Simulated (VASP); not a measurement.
# BAs in VASP: further runs

BAs is run at these levels: PBE+D3(BJ); tasks: single point.

Program: VASP 6.6.1. These are calculated values, not measurements. Logs are shortened: lines on timing, memory, paths and dates and some standing lists are left out, and cuts for length are marked.

### 1 The cell of the first run

The cell holds a slab with vacuum, 4 atoms: a = 3.375 Å, b = 3.375 Å, c = 17.500 Å, α = 90.00°, β = 90.00°, γ = 120.00°.

### 2 Single point, PBE+D3(BJ) (layers slid over each other)

File INCAR:

```
SYSTEM = BAs
ALGO = Normal
DIPOL = 0.5 0.5 0.350
EDIFF = 1E-6
ENCUT = 420
GGA = PE
GGA_COMPAT = .FALSE.
IDIPOL = 3
ISIF = 2
ISMEAR = 0
IVDW = 12
LASPH = .TRUE.
LCHARG = .FALSE.
LDIPOL = .TRUE.
LREAL = .FALSE.
LWAVE = .FALSE.
NBANDS = 16
NELM = 120
NELMDL = -8
PREC = Accurate
SIGMA = 0.05
```

File KPOINTS:

```
k-points
0
G
  9 9 1
  0 0 0
```

File POSCAR:

```
BAs
1.0
    3.3752581598      0.0000000000      0.0000000000
   -1.6876290799      2.9230593107      0.0000000000
    0.0000000000      0.0000000000     17.5000000000
B As
2 2
Direct
    0.3333333333      0.6666666667      0.2571428571
    0.5555555556      0.4444444444      0.4428571429
    0.6666666667      0.3333333333      0.2571428571
    0.8888888889      0.1111111111      0.4428571429
```

Potentials or basis: VASP PAW PBE potentials, release 64 (B, As).

Started as:

```console
$ cat potpaw_PBE.64/B/POTCAR potpaw_PBE.64/As/POTCAR > POTCAR
$ mpirun -np 1 vasp_std > vasp.out
```

OUTCAR:

```text
SYSTEM = BAs
   EDIFF = 1E-6
   ENCUT = 420
   GGA = PE
   ISIF = 2
   ISMEAR = 0
   IVDW = 12
   LASPH = .TRUE.
   LREAL = .FALSE.
   NELM = 120
   NELMDL = -8
   PREC = Accurate
 IVDW          = 12

 ion  position               nearest neighbor table
   1  0.333  0.667  0.257-   3 1.95   3 1.95   3 1.95
   2  0.556  0.444  0.443-   4 1.95   4 1.95   4 1.95
   3  0.667  0.333  0.257-   1 1.95   1 1.95   1 1.95
   4  0.889  0.111  0.443-   2 1.95   2 1.95   2 1.95

  LATTYP: Found a hexagonal cell.
 ALAT       =     3.3752581598
 C/A-ratio  =     5.1847885914

  Lattice vectors:

 A1 = (   3.3752581598,   0.0000000000,   0.0000000000)
 A2 = (  -1.6876290799,   2.9230593107,   0.0000000000)
 A3 = (   0.0000000000,   0.0000000000,  17.5000000000)

Analysis of symmetry for initial positions (statically):
=====================================================================
 Subroutine PRICEL returns:
 Original cell was already a primitive cell.

 Routine SETGRP: Setting up the symmetry group for a
 hexagonal supercell.

 Subroutine GETGRP returns: Found  2 space group operations
 (whereof  2 operations were pure point group operations)
 out of a pool of 24 trial point group operations.

The static configuration has the point symmetry C_1h.

Analysis of symmetry for dynamics (positions and initial velocities):
=====================================================================
 Subroutine PRICEL returns:
 Original cell was already a primitive cell.

 Routine SETGRP: Setting up the symmetry group for a
 hexagonal supercell.

 Subroutine GETGRP returns: Found  2 space group operations
 (whereof  2 operations were pure point group operations)
 out of a pool of 24 trial point group operations.

The dynamic configuration has the point symmetry C_1h.

 Subroutine INISYM returns: Found  2 space group operations
 (whereof  2 operations are pure point group operations),
 and found     1 'primitive' translations

----------------------------------------------------------------------------------------

                                     Primitive cell

  volume of cell :     172.6564

  direct lattice vectors                    reciprocal lattice vectors
     3.375258160  0.000000000  0.000000000     0.296273634  0.171053662  0.000000000
    -1.687629080  2.923059311  0.000000000     0.000000000  0.342107324  0.000000000
     0.000000000  0.000000000 17.500000000     0.000000000  0.000000000  0.057142857

  length of vectors
     3.375258160  3.375258160 17.500000000     0.342107324  0.342107324  0.057142857

  position of ions in fractional coordinates (direct lattice)
     0.333333333  0.666666667  0.257142857
     0.555555556  0.444444444  0.442857143
     0.666666667  0.333333333  0.257142857
     0.888888889  0.111111111  0.442857143

  ion indices of the primitive-cell ions
   primitive index   ion index
                 1           1
                 2           2
                 3           3
                 4           4

----------------------------------------------------------------------------------------

 KPOINTS: k-points

Automatic generation of k-mesh.
 Grid dimensions read from file:
 generate k-points for:    9    9    1

 Generating k-lattice:

  Cartesian coordinates                     Fractional coordinates (reciprocal lattice)
     0.032919293  0.019005962  0.000000000     0.111111111  0.000000000  0.000000000
     0.000000000  0.038011925  0.000000000     0.000000000  0.111111111  0.000000000
     0.000000000  0.000000000  0.057142857     0.000000000  0.000000000  1.000000000

  Length of vectors
     0.038011925  0.038011925  0.057142857

  Shift w.r.t. Gamma in fractional coordinates (k-lattice)
     0.000000000  0.000000000  0.000000000

 Subroutine IBZKPT returns following result:
 ===========================================

 Found     25 irreducible k-points:

 Following reciprocal coordinates:
            Coordinates               Weight
  0.000000  0.000000  0.000000      1.000000
  0.111111  0.000000  0.000000      4.000000
 -0.111111  0.111111  0.000000      2.000000
  0.222222  0.000000  0.000000      4.000000
 -0.222222  0.222222  0.000000      2.000000
  0.333333 -0.000000  0.000000      4.000000
[... 16 lines left out ...]
 -0.222222 -0.444444  0.000000      4.000000
  0.444444  0.333333  0.000000      4.000000
   k-points           NKPTS =     25   k-points in BZ     NKDIM =     25   number of bands    NBANDS=     16
   number of dos      NEDOS =    301   number of ions     NIONS =      4
   total plane-waves  NPLWV =  69120
   dimension x,y,z NGX =    24 NGY =   24 NGZ =  120
   dimension x,y,z NGXF=    48 NGYF=   48 NGZF=  240
   ions per type =               2   2
   NGX,Y,Z   is equivalent  to a cutoff of  11.82, 11.82, 11.40 a.u.
   NGXF,Y,Z  is equivalent  to a cutoff of  23.64, 23.64, 22.80 a.u.
 SYSTEM =  BAs
   PREC   = accura    normal or accurate (medium, high low for compatibility)
   ISTART =      0    job   : 0-new  1-cont  2-samecut
   ICHARG =      2    charge: 1-file 2-atom 10-const
   ISPIN  =      1    spin polarized calculation?
   LNONCOLLINEAR =      F non collinear calculations
   LSORBIT =      F    spin-orbit coupling
   LASPH  =      T    aspherical Exc in radial PAW
   ENCUT  =  420.0 eV  30.87 Ry    5.56 a.u.   5.64  5.64 29.24*2*pi/ulx,y,z
   NELM   =    120;   NELMIN=  2; NELMDL= -8     # of ELM steps
   EDIFF  = 0.1E-05   stopping-criterion for ELM
   LREAL  =      F    real-space projection
   EDIFFG = 0.1E-04   stopping-criterion for IOM
   NSW    =      0    number of steps for IOM
   IBRION =     -1    ionic relax: 0-MD 1-quasi-New 2-CG
   NFREE  =      0    steps in history (QN), initial steepest desc. (CG)
   ISIF   =      2    stress and relaxation
   ISYM   =      2    0-nonsym 1-usesym 2-fastsym
   POTIM  = 0.5000    time-step for ionic-motion
   TEBEG  =    0.0;   TEEND  =   0.0 temperature during run
   PSTRESS=    0.0 pullay stress
   NELECT =      16.0000    total number of electrons
   NUPDOWN=      -1.0000    fix difference up-down
   EMIN   =  10.00;   EMAX   =-10.00  energy-range for DOS
   EFERMI =   0.00;   METHOD = LEGACY
   ISMEAR =     0;   SIGMA  =   0.05  broadening in eV -4-tet -1-fermi 0-gaus
   EFERMI_NEDOS =   21; number of points for ismear=-14 and -15
   IALGO  =     38    algorithm
   IMIX   =      4    mixing-type and parameters
     AMIX     =   0.40;   BMIX     =  1.00
     AMIX_MAG =   1.60;   BMIX_MAG =  1.00
  volume/ion in A,a.u.               =      43.16       291.29
  Fermi-wavevector in a.u.,A,eV,Ry     =   0.740833  1.399972  7.467343  0.548834
  Thomas-Fermi vector in A             =   1.835330
   LORBIT       =      0    0 simple, 1 ext, 2 COOP (PROOUT), +10 PAW based schemes
   GGA     = PE    functional components
   LHFCALC =     F    Hartree Fock is set to
   AEXX    =    0.0000 exact exchange contribution
   IVDW    =    12    specifies the selected vdW correction
   LEPSILON=     F    determine dielectric tensor
   LRPA    =     F    only Hartree local field effects (RPA)
 non-spin polarized calculation
 Gauss-broadening in eV      SIGMA  =   0.05
  energy-cutoff  :      420.00
  volume of cell :      172.66
 maximum number of plane-waves:      3407
   NGX = 11   NGY = 11   NGZ = 59

 dipolmoment           0.000000      0.000000     -0.006404 electrons x Angstroem

 number of electron      15.9999999 magnetization

 dipolmoment           0.000000      0.000000      0.006247 electrons x Angstroem

 Free energy of the ion-electron system (eV)
  ---------------------------------------------------
  ext. energy  EPLUGINS =         0.00000000
  ---------------------------------------------------
  free energy    TOTEN  =       -21.09829937 eV

  energy without entropy =      -21.09829937  energy(sigma->0) =      -21.09829937

 E-fermi :  -1.3105     XC(G=0):  -4.2906

 val. band max:       -1.5958981732   @ k =  -0.2222  -0.4444   0.0000
 cond. band min:      -0.8427072000   @ k =   0.3333   0.3333   0.0000
 fundamental gap:      0.7531909732
 Fermi energy:        -1.3104511108

 k-point     1 :       0.0000    0.0000    0.0000
  band No.  band energies     occupation
      1     -15.7424      2.00000
      2     -15.2409      2.00000
      3      -6.5654      2.00000
      4      -4.4016      2.00000
      5      -3.2056      2.00000
      6      -3.1821      2.00000
[... 8 lines left out ...]
     15       3.2601      0.00000
     16       3.3452      0.00000

 k-point     2 :       0.1111    0.0000    0.0000
  band No.  band energies     occupation
      1     -15.5685      2.00000
      2     -15.0711      2.00000
      3      -6.3693      2.00000
      4      -4.3066      2.00000
      5      -4.2176      2.00000
      6      -4.0708      2.00000
[... 8 lines left out ...]
     15       3.9068      0.00000
     16       4.0511      0.00000

 k-point     3 :      -0.1111    0.1111    0.0000
  band No.  band energies     occupation
      1     -15.5678      2.00000
      2     -15.0716      2.00000
      3      -6.3680      2.00000
      4      -4.3463      2.00000
      5      -4.1868      2.00000
      6      -4.0620      2.00000
[... 8 lines left out ...]
     15       3.9176      0.00000
     16       4.0210      0.00000
[... 362 lines left out ...]
 k-point    23 :      -0.2222   -0.4444    0.0000
  band No.  band energies     occupation
      1     -13.0419      2.00000
      2     -12.7141      2.00000
      3      -9.5699      2.00000
      4      -9.2854      2.00000
      5      -7.1403      2.00000
      6      -6.8911      2.00000
[... 8 lines left out ...]
     15       6.1070      0.00000
     16       6.7318      0.00000

 k-point    24 :       0.4444    0.3333    0.0000
  band No.  band energies     occupation
      1     -13.0098      2.00000
      2     -12.7493      2.00000
      3      -9.5295      2.00000
      4      -9.3279      2.00000
      5      -7.1539      2.00000
      6      -6.8729      2.00000
[... 8 lines left out ...]
     15       6.2174      0.00000
     16       6.7088      0.00000

 [... further k-points ...]

------------------------ aborting loop because EDIFF is reached ----------------------------------------

 vacuum level on the upper side and lower side of the slab       (xc-potential included)        -0.060        -0.166

 Edisp (eV)   -0.80625

 E8    (eV) :    -0.3343

  FORCE on cell =-STRESS in cart. coord.  units (eV):
  Direction    XX          YY          ZZ          XY          YZ          ZX
  --------------------------------------------------------------------------------------
  -------------------------------------------------------------------------------------
  Total       0.16462     0.03484     1.17329    -0.11239    -0.22105     0.38286
  in kB       1.52758     0.32331    10.88761    -1.04293    -2.05122     3.55282
  external pressure =        4.25 kB  Pullay stress =        0.00 kB

 VOLUME and BASIS-vectors are now :
 -----------------------------------------------------------------------------
  energy-cutoff  :      420.00
  volume of cell :      172.66
      direct lattice vectors                 reciprocal lattice vectors
     3.375258160  0.000000000  0.000000000     0.296273634  0.171053662  0.000000000
    -1.687629080  2.923059311  0.000000000     0.000000000  0.342107324  0.000000000
     0.000000000  0.000000000 17.500000000     0.000000000  0.000000000  0.057142857

 POSITION                                       TOTAL-FORCE (eV/Angst)
 -----------------------------------------------------------------------------------
     -0.00000      1.94871      4.50000         0.065076     -0.037572     -0.202521
      1.12509      1.29914      7.75000        -0.088939      0.051349      0.048648
      1.68763      0.97435      4.50000        -0.182900      0.105597     -0.164859
      2.81272      0.32478      7.75000         0.206763     -0.119375      0.318733
 -----------------------------------------------------------------------------------
    total drift:                               -0.000001      0.000001      0.000125

  FREE ENERGIE OF THE ION-ELECTRON SYSTEM (eV)
  ---------------------------------------------------
  free  energy   TOTEN  =       -21.9045501617 eV

  energy  without entropy=      -21.9045501617  energy(sigma->0) =      -21.90455016

 vacuum level on the upper side and lower side of the slab         3.374         3.264
```

Run time: 1.9 min. Hardware: 1 thread of Intel Xeon 8481C, shared host; peak memory 0.26 GiB.

Results:

* Free energy: -21.9046 eV
* Largest force: 0.398 eV/Å
* Band gap on the k mesh: 0.75 eV (least direct gap 0.84 eV)
* Dispersion energy per atom: -0.202 eV

Forces in eV/Å, atoms in the order of the input:
```
B    0.065 -0.038 -0.203
B   -0.089  0.051  0.049
As  -0.183  0.106 -0.165
As   0.207 -0.119  0.319
```

Caveat: the cell differs from its parent crystal (layers slid over each other); semilocal functionals underestimate gaps, and a narrow one can read as zero.

### 3 Single point, PBE+D3(BJ) (layers slid over each other)

File INCAR:

```
SYSTEM = BAs
PREC = Accurate
ENCUT = 420
EDIFF = 1E-6
ISMEAR = 0
SIGMA = 0.05
LREAL = .False.
LASPH = .True.
NELM = 120
ALGO = Normal
ISIF = 2
LWAVE = .False.
LCHARG = .False.
LDIPOL = .True.
IDIPOL = 3
DIPOL = 0.5 0.5 0.365
GGA = PE
IVDW = 12
NBANDS = 16
GGA_COMPAT = .False.
NELMDL = -8
```

File KPOINTS:

```
regular mesh
0
Gamma
  9 9 1
  0 0 0
```

File POSCAR:

```
BAs
1.0
    3.3752581598      0.0000000000      0.0000000000
   -1.6876290799      2.9230593107      0.0000000000
    0.0000000000      0.0000000000     17.5000000000
B As
2 2
Direct
    0.3333333333      0.6666666667      0.2571428571
    0.7777777778      0.2222222222      0.4731428571
    0.6666666667      0.3333333333      0.2571428571
    1.1111111111     -0.1111111111      0.4731428571
```

Potentials or basis: VASP PAW PBE potentials, release 64 (B, As).

Started as:

```console
$ cat potpaw_PBE.64/B/POTCAR potpaw_PBE.64/As/POTCAR > POTCAR
$ mpirun -np 1 vasp_std > vasp.out
```

Wall time 2.4 min (1 thread of Intel Xeon 8481C, shared host); peak memory 0.26 GiB.

The run converged. Its results:

```
Free energy                : -21.9866 eV
Largest force              : 0.049 eV/Å
Band gap on the k mesh     : 0.65 eV
Dispersion energy per atom : -0.182 eV
```

Forces on the atoms (eV/Å):
```
B   -0.005  0.003 -0.018
B    0.009 -0.005 -0.015
As   0.017 -0.010  0.045
As  -0.020  0.011 -0.012
```

Levels at points of the mesh, in eV from the valence-band top:
```csv
k point,band 4,band 5,band 6,band 7,band 8,band 9,band 10,band 11,band 12,band 13
"(0.00, 0.00, 0.00)",-3.37,-1.59,-1.58,-1.50,-1.49,3.63,3.76,3.92,4.41,4.74
```

Caveat: the cell differs from its parent crystal (layers slid over each other); semilocal functionals underestimate gaps, and a narrow one can read as zero.

### 4 Single point, PBE+D3(BJ) (layers slid over each other)

File INCAR:

```
SYSTEM = BAs
  PREC = Accurate
  ENCUT = 420
  EDIFF = 1E-6
  ISMEAR = 0
  SIGMA = 0.05
  LREAL = .False.
  LASPH = .True.
  NELM = 120
  ALGO = Normal
  ISIF = 2
  LWAVE = .False.
  LCHARG = .False.
  LDIPOL = .True.
  IDIPOL = 3
  DIPOL = 0.5 0.5 0.394
  GGA = PE
  IVDW = 12
  NBANDS = 16
  GGA_COMPAT = .False.
  NELMDL = -8
```

KPOINTS is that of step 3.

File POSCAR:

```
BAs
1.0
    3.3752581598      0.0000000000      0.0000000000
   -1.6876290799      2.9230593107      0.0000000000
    0.0000000000      0.0000000000     17.5000000000
B As
2 2
Direct
    0.3333333333      0.6666666667      0.2571428571
    0.7777777778      0.2222222222      0.5302857143
    0.6666666667      0.3333333333      0.2571428571
    1.1111111111     -0.1111111111      0.5302857143
```

Started as:

```console
$ cat potpaw_PBE.64/B/POTCAR potpaw_PBE.64/As/POTCAR > POTCAR
$ mpirun -np 1 vasp_std > vasp.out
```

Wall time 59 s (1 thread of Intel Xeon 8481C, shared host); peak memory 0.26 GiB.

The run converged. Its results:

```
Free energy                : -21.9070 eV
Largest force              : 0.059 eV/Å
Band gap on the k mesh     : 0.68 eV
Dispersion energy per atom : -0.155 eV
```

Forces in eV/Å, atoms in the order of the input:
```
B   -0.001  0.000  0.017
B    0.001  0.000 -0.020
As   0.001 -0.001  0.059
As  -0.002  0.001 -0.056
```

Levels at points of the mesh, in eV from the valence-band top:
| k point | band 6 | band 7 | band 8 | band 9 | band 10 | band 11 |
| --- | --- | --- | --- | --- | --- | --- |
| (0.00, 0.00, 0.00) | -1.57 | -1.55 | -1.55 | 3.40 | 3.79 | 3.85 |

Caveat: the cell differs from its parent crystal (layers slid over each other); semilocal functionals underestimate gaps, and a narrow one can read as zero.

### 5 Summary

```tsv
cell	gap on the mesh (eV)	largest force (eV/Å)
as given, atomic positions A	0.75	0.40
as given, atomic positions B	0.65	0.05
as given, atomic positions C	0.68	0.06
```

Alike in all rows: task single point; level PBE+D3(BJ); potentials or basis VASP PAW PBE potentials, release 64 (B, As); no spin polarisation; k mesh 9 × 9 × 1; cutoff (eV) 420; smearing gaussian 0.05 eV.

Caveats: semilocal functionals underestimate gaps, and a narrow one can read as zero.

Absolute energies hang on the potentials; compare differences alone.
